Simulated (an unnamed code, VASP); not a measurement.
GaSb in VASP and in the unnamed code

```
CELL_PARAMETERS angstrom
-1.55590 2.67500 2.89331
1.55590 -2.67500 2.89331
1.55590 2.67500 -2.89331
ATOMIC_POSITIONS crystal
Ga 0.00000 0.00000 0.00000
Sb 0.50000 0.50000 0.00000
```

Alike in both runs: task single point; functional PBEsol; k mesh 6 × 6 × 6; occupations gaussian, width 0.1 eV; no spin polarisation.

```csv
,VASP,unnamed code
version,VASP 6.6.1,unnamed code
potentials or method,"VASP PAW PBE potentials, release 64 (Ga_d, Sb)","scalar-relativistic, plane waves, PAW"
plane-wave cutoff (eV),500,420
valence electrons in the cell,18,28
```

|  | VASP | unnamed code | unnamed code less VASP |
| --- | --- | --- | --- |
| gap on the k mesh at the Fermi level (eV) | none | none | - |
| pressure (GPa) | -3.0 | -3.0 | +0.05 |
| traceless stress, the component that is largest in VASP (GPa) | 2.17 | 2.15 | -0.015 |

VASP's potentials were made for PBE, not for PBEsol. A gap of «none» marks a metal or a gap that the smearing closes. VASP's potentials hold 18 valence electrons a cell and the unnamed code's 28, so a difference there can come from the potentials and not from the codes.

The k mesh is coarse, so the values compare programs but aren't converged. Spin-orbit coupling is off throughout.
